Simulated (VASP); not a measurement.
# W3C4 (Pm) in VASP: single point with PBEsol

Aim: the single point of W3C4 with PBEsol.

All numbers are computed with VASP 6.6.1; they aren't measurements. Logs are shortened: lines on timing, memory, paths and dates and some standing lists are left out, and cuts for length are marked.

## 1. The cell of the first run

The structure is monoclinic, space group Pm (No. 6). The conventional cell has a = 5.034 Å, b = 2.907 Å, c = 5.673 Å, α = 90.00°, β = 90.00°, γ = 90.00°. Within 2.6 Å of C (site symmetry m) lie 5 W at 1.94 to 2.20 Å. Within 3.0 Å of C (site symmetry m) lie 5 W at 2.20 to 2.54 Å and 8 C at 2.84 to 2.91 Å. Within 2.5 Å of C (site symmetry m) lie 4 W at 1.92 to 2.20 Å. Within 3.0 Å of C (site symmetry m) lie 4 W at 2.20 to 2.52 Å and 8 C at 2.84 to 2.91 Å. Within 2.6 Å of W (site symmetry m) lie 6 C at 1.92 to 2.54 Å. W (site symmetry m) has 6 C at 2.20 Å and 4 W at 2.84 to 2.91 Å within 3.0 Å. W (site symmetry m) has 6 C at 2.20 Å and 8 W at 2.84 to 2.96 Å within 3.0 Å.

## 2. Single point, PBEsol

The input, INCAR:

```
SYSTEM = W3C4
ALGO = Normal ; EDIFF = 1E-6
ENCUT = 520 ; GGA = PS
GGA_COMPAT = .FALSE. ; ISIF = 2
ISMEAR = -1 ; LASPH = .TRUE.
LCHARG = .FALSE. ; LREAL = .FALSE.
LWAVE = .FALSE. ; NBANDS = 38
NELM = 120 ; PREC = Accurate
SIGMA = 0.1
```

The input, KPOINTS:

```
k-points
0
G
  2 4 2
  0 0 0
```

The input, POSCAR:

```
W3C4
1.0
    5.8130000000      0.0000000000      0.0000000000
   -1.4532500000      2.5171030000      0.0000000000
    0.0000000000      0.0000000000      5.6732000000
C W
4 3
Direct
    0.3333333002      0.3333332009      0.2500000000
    0.3333333002      0.3333332009      0.7500000000
    0.8333333002      0.3333332009      0.2500000000
    0.8333333002      0.3333332009      0.7500000000
   -0.0036518226     -0.0036545982      0.4166651978
    0.5000000000      0.0000000000      0.0000000000
    0.5000000000      0.0000000000      0.5000000000
```

Potentials or basis: VASP PAW PBE potentials, release 64 (C, W_sv).

The run is started by

```sh
$ cat potpaw_PBE.64/C/POTCAR potpaw_PBE.64/W_sv/POTCAR > POTCAR
$ mpirun -np 1 vasp_std > vasp.out
```

OUTCAR:

```text
SYSTEM = W3C4
   EDIFF = 1E-6
   ENCUT = 520
   GGA = PS
   ISIF = 2
   ISMEAR = -1
   LASPH = .TRUE.
   LREAL = .FALSE.
   NELM = 120
   PREC = Accurate

 ion  position               nearest neighbor table
   1  0.333  0.333  0.250-   5 1.94   6 2.20   7 2.20   7 2.20   6 2.20
   2  0.333  0.333  0.750-   6 2.20   7 2.20   6 2.20   7 2.20   5 2.54
   3  0.833  0.333  0.250-   5 1.92   5 1.92   6 2.20   7 2.20
   4  0.833  0.333  0.750-   6 2.20   7 2.20   5 2.52   5 2.52
   5  0.996  0.996  0.417-   3 1.92   3 1.92   1 1.94   4 2.52   4 2.52   2 2.54   7 2.93   7 2.93
                             7 2.96   7 2.96
   6  0.500  0.000  0.000-   3 2.20   4 2.20   1 2.20   2 2.20   1 2.20   2 2.20   7 2.84   7 2.84

   7  0.500  0.000  0.500-   3 2.20   4 2.20   1 2.20   2 2.20   1 2.20   2 2.20   6 2.84   6 2.84
                             5 2.93   5 2.93   5 2.96   5 2.96

  Warning from LATTYP: Monoclinic adjustment (A1->A3, A2->A1, A3->A2)!
  LATTYP: Found a simple orthorhombic cell.
 ALAT       =     2.9065001419
 B/A-ratio  =     1.7320507512
 C/A-ratio  =     1.9519008164

  Lattice vectors:

 A1 = (   1.4532500000,  -2.5171030000,   0.0000000000)
 A2 = (   4.3597500000,   2.5171030000,   0.0000000000)
 A3 = (   0.0000000000,   0.0000000000,   5.6732000000)

Analysis of symmetry for initial positions (statically):
=====================================================================
 Subroutine PRICEL returns:
 Original cell was already a primitive cell.

 Routine SETGRP: Setting up the symmetry group for a
 simple orthorhombic supercell.

 Subroutine GETGRP returns: Found  2 space group operations
 (whereof  2 operations were pure point group operations)
 out of a pool of  8 trial point group operations.

The static configuration has the point symmetry C_1h.

Analysis of symmetry for dynamics (positions and initial velocities):
=====================================================================
 Subroutine PRICEL returns:
 Original cell was already a primitive cell.

 Routine SETGRP: Setting up the symmetry group for a
 simple orthorhombic supercell.

 Subroutine GETGRP returns: Found  2 space group operations
 (whereof  2 operations were pure point group operations)
 out of a pool of  8 trial point group operations.

The dynamic configuration has the point symmetry C_1h.

 Subroutine INISYM returns: Found  2 space group operations
 (whereof  2 operations are pure point group operations),
 and found     1 'primitive' translations

----------------------------------------------------------------------------------------

                                     Primitive cell

  volume of cell :      83.0098

  direct lattice vectors                    reciprocal lattice vectors
     5.813000000  0.000000000  0.000000000     0.172028213  0.099320528  0.000000000
    -1.453250000  2.517103000  0.000000000     0.000000000  0.397282114  0.000000000
     0.000000000  0.000000000  5.673200000     0.000000000  0.000000000  0.176267362

  length of vectors
     5.813000000  2.906500142  5.673200000     0.198641067  0.397282114  0.176267362

  position of ions in fractional coordinates (direct lattice)
     0.333333300  0.333333201  0.250000000
     0.333333300  0.333333201  0.750000000
     0.833333300  0.333333201  0.250000000
     0.833333300  0.333333201  0.750000000
     0.996348177  0.996345402  0.416665198
     0.500000000  0.000000000  0.000000000
     0.500000000  0.000000000  0.500000000

  ion indices of the primitive-cell ions
   primitive index   ion index
                 1           1
                 2           2
                 3           3
                 4           4
                 5           5
                 6           6
                 7           7

----------------------------------------------------------------------------------------

 KPOINTS: k-points

Automatic generation of k-mesh.
 Grid dimensions read from file:
 generate k-points for:    2    4    2

 Generating k-lattice:

  Cartesian coordinates                     Fractional coordinates (reciprocal lattice)
     0.086014106  0.049660264  0.000000000     0.500000000  0.000000000  0.000000000
     0.000000000  0.099320528  0.000000000     0.000000000  0.250000000  0.000000000
     0.000000000  0.000000000  0.088133681     0.000000000  0.000000000  0.500000000

  Length of vectors
     0.099320533  0.099320528  0.088133681

  Shift w.r.t. Gamma in fractional coordinates (k-lattice)
     0.000000000  0.000000000  0.000000000

 Subroutine IBZKPT returns following result:
 ===========================================

 Found     10 irreducible k-points:

 Following reciprocal coordinates:
            Coordinates               Weight
  0.000000  0.000000  0.000000      1.000000
  0.500000  0.000000  0.000000      1.000000
  0.000000  0.250000  0.000000      4.000000
  0.000000  0.500000  0.000000      1.000000
  0.500000  0.500000  0.000000      1.000000
  0.000000  0.000000  0.500000      1.000000
  0.500000  0.000000  0.500000      1.000000
  0.000000  0.250000  0.500000      4.000000
  0.000000  0.500000  0.500000      1.000000
  0.500000  0.500000  0.500000      1.000000
   k-points           NKPTS =     10   k-points in BZ     NKDIM =     10   number of bands    NBANDS=     38
   number of dos      NEDOS =    301   number of ions     NIONS =      7
   total plane-waves  NPLWV =  48384
   dimension x,y,z NGX =    48 NGY =   24 NGZ =   42
   dimension x,y,z NGXF=    96 NGYF=   48 NGZF=   84
   ions per type =               4   3
   NGX,Y,Z   is equivalent  to a cutoff of  13.73, 13.73, 12.31 a.u.
   NGXF,Y,Z  is equivalent  to a cutoff of  27.46, 27.46, 24.62 a.u.
 SYSTEM =  W3C4
   PREC   = accura    normal or accurate (medium, high low for compatibility)
   ISTART =      0    job   : 0-new  1-cont  2-samecut
   ICHARG =      2    charge: 1-file 2-atom 10-const
   ISPIN  =      1    spin polarized calculation?
   LNONCOLLINEAR =      F non collinear calculations
   LSORBIT =      F    spin-orbit coupling
   LASPH  =      T    aspherical Exc in radial PAW
   ENCUT  =  520.0 eV  38.22 Ry    6.18 a.u.  10.81  5.40 10.55*2*pi/ulx,y,z
   NELM   =    120;   NELMIN=  2; NELMDL= -5     # of ELM steps
   EDIFF  = 0.1E-05   stopping-criterion for ELM
   LREAL  =      F    real-space projection
   EDIFFG = 0.1E-04   stopping-criterion for IOM
   NSW    =      0    number of steps for IOM
   IBRION =     -1    ionic relax: 0-MD 1-quasi-New 2-CG
   NFREE  =      0    steps in history (QN), initial steepest desc. (CG)
   ISIF   =      2    stress and relaxation
   ISYM   =      2    0-nonsym 1-usesym 2-fastsym
   POTIM  = 0.5000    time-step for ionic-motion
   TEBEG  =    0.0;   TEEND  =   0.0 temperature during run
   PSTRESS=    0.0 pullay stress
   NELECT =      58.0000    total number of electrons
   NUPDOWN=      -1.0000    fix difference up-down
   EMIN   =  10.00;   EMAX   =-10.00  energy-range for DOS
   EFERMI =   0.00;   METHOD = LEGACY
   ISMEAR =    -1;   SIGMA  =   0.10  broadening in eV -4-tet -1-fermi 0-gaus
   EFERMI_NEDOS =   21; number of points for ismear=-14 and -15
   IALGO  =     38    algorithm
   IMIX   =      4    mixing-type and parameters
     AMIX     =   0.40;   BMIX     =  1.00
     AMIX_MAG =   1.60;   BMIX_MAG =  1.00
  volume/ion in A,a.u.               =      11.86        80.03
  Fermi-wavevector in a.u.,A,eV,Ry     =   1.452695  2.745195 28.712674  2.110322
  Thomas-Fermi vector in A             =   2.570047
   LORBIT       =      0    0 simple, 1 ext, 2 COOP (PROOUT), +10 PAW based schemes
   GGA     = PS    functional components
   LHFCALC =     F    Hartree Fock is set to
   AEXX    =    0.0000 exact exchange contribution
   IVDW    =     0    specifies the selected vdW correction
   LEPSILON=     F    determine dielectric tensor
   LRPA    =     F    only Hartree local field effects (RPA)
 non-spin polarized calculation
  energy-cutoff  :      520.00
  volume of cell :       83.01
 maximum number of plane-waves:      2261
 NGX is ok and might be reduce to    48

 number of electron      58.0000001 magnetization

 Free energy of the ion-electron system (eV)
  ---------------------------------------------------
  ext. energy  EPLUGINS =         0.00000000
  ---------------------------------------------------
  free energy    TOTEN  =       -73.66147486 eV

  energy without entropy =      -73.58077124  energy(sigma->0) =      -73.62112305

 E-fermi :   7.9840     XC(G=0): -12.5582

 val. band max:        7.8736277775   @ k =   0.5000   0.0000   0.0000
 cond. band min:       8.1707747738   @ k =   0.0000   0.5000   0.0000
 fundamental gap:      0.2971469964
 Fermi energy:         7.9839892573

 k-point     1 :       0.0000    0.0000    0.0000
  band No.  band energies     occupation
      1     -66.2796      2.00000
      2     -65.9040      2.00000
      3     -65.7846      2.00000
      4     -30.7309      2.00000
      5     -30.6229      2.00000
      6     -30.5322      2.00000
[... 30 lines left out ...]
     37      13.0636      0.00000
     38      13.2260      0.00000

 k-point     2 :       0.5000    0.0000    0.0000
  band No.  band energies     occupation
      1     -66.2796      2.00000
      2     -65.8985      2.00000
      3     -65.7901      2.00000
      4     -30.7373      2.00000
      5     -30.5657      2.00000
      6     -30.3521      2.00000
[... 30 lines left out ...]
     37      12.5260      0.00000
     38      12.9129      0.00000

 k-point     3 :       0.0000    0.2500    0.0000
  band No.  band energies     occupation
      1     -66.2654      2.00000
      2     -65.8843      2.00000
      3     -65.7740      2.00000
      4     -30.6906      2.00000
      5     -30.5502      2.00000
      6     -30.4999      2.00000
[... 30 lines left out ...]
     37      12.5576      0.00000
[... 207 lines left out ...]
 k-point     9 :       0.0000    0.5000    0.5000
  band No.  band energies     occupation
      1     -66.2504      2.00000
      2     -65.8672      2.00000
      3     -65.7617      2.00000
      4     -30.7527      2.00000
      5     -30.7475      2.00000
      6     -30.5602      2.00000
[... 30 lines left out ...]
     37      12.8688      0.00000
     38      13.7981      0.00000

 k-point    10 :       0.5000    0.5000    0.5000
  band No.  band energies     occupation
      1     -66.2504      2.00000
      2     -65.8672      2.00000
      3     -65.7617      2.00000
      4     -30.7525      2.00000
      5     -30.6792      2.00000
      6     -30.5035      2.00000
[... 30 lines left out ...]
     37      12.9024      0.00000
     38      13.1875      0.00000

------------------------ aborting loop because EDIFF is reached ----------------------------------------

  FORCE on cell =-STRESS in cart. coord.  units (eV):
  Direction    XX          YY          ZZ          XY          YZ          ZX
  --------------------------------------------------------------------------------------
  -------------------------------------------------------------------------------------
  Total       -1.5640810      1.2660587     -8.0459391     -2.4509729      0.4210792      0.7293308
  in kB      -30.1884220     24.4362767   -155.2951590    -47.3063770      8.1272762     14.0768583
  external PRESSURE =     -53.6824348 kB  Pullay stress =       0.0000000 kB

 VOLUME and BASIS-vectors are now :
 -----------------------------------------------------------------------------
  energy-cutoff  :      520.00
  volume of cell :       83.01
      direct lattice vectors                 reciprocal lattice vectors
     5.813000000  0.000000000  0.000000000     0.172028213  0.099320528  0.000000000
    -1.453250000  2.517103000  0.000000000     0.000000000  0.397282114  0.000000000
     0.000000000  0.000000000  5.673200000     0.000000000  0.000000000  0.176267362

 POSITION                                       TOTAL-FORCE (eV/Angst)
 -----------------------------------------------------------------------------------
      1.45325      0.83903      1.41830         2.427625      1.401590     -1.197446
      1.45325      0.83903      4.25490         0.791781      0.457135     -0.755982
      4.35975      0.83903      1.41830        -2.553003     -1.473977     -2.137856
      4.35975      0.83903      4.25490        -1.743106     -1.006383     -1.351546
      4.34383      2.50790      2.36383        -0.135294     -0.078112      6.225456
      2.90650      0.00000      0.00000         1.209201      0.698132     -1.641684
      2.90650      0.00000      2.83660         0.002796      0.001614      0.859058
 -----------------------------------------------------------------------------------
    total drift:                               -0.003829      0.006945      0.000406

  FREE ENERGIE OF THE ION-ELECTRON SYSTEM (eV)
  ---------------------------------------------------
  free  energy   TOTEN  =       -73.6614748640 eV

  energy  without entropy=      -73.5807712411  energy(sigma->0) =      -73.62112305
```

Run time: 23 s. Hardware: 1 thread of Intel Xeon 8481C, shared host; peak memory 0.22 GiB.

What came out:

```
Free energy            : -73.6615 eV
Pressure               : -5.4 GPa
Largest force          : 6.227 eV/Å
Band gap on the k mesh : zero (bands 29 and 30 overlap by 0.93 eV)
```

Forces on the atoms (eV/Å):
```
C    2.428  1.402 -1.197
C    0.792  0.457 -0.756
C   -2.553 -1.474 -2.138
C   -1.743 -1.006 -1.352
W   -0.135 -0.078  6.225
W    1.209  0.698 -1.642
W    0.003  0.002  0.859
```

Caveat: the k points lie up to 0.62 Å⁻¹ apart, too coarse for converged energies and pressures of a metal; the PAW data sets were made with another functional, which shifts forces and pressure a little; spin-orbit coupling is left out, which moves the levels of the heavy elements.

The gap in the log of VASP goes by the Fermi energy; the results here count the filled bands.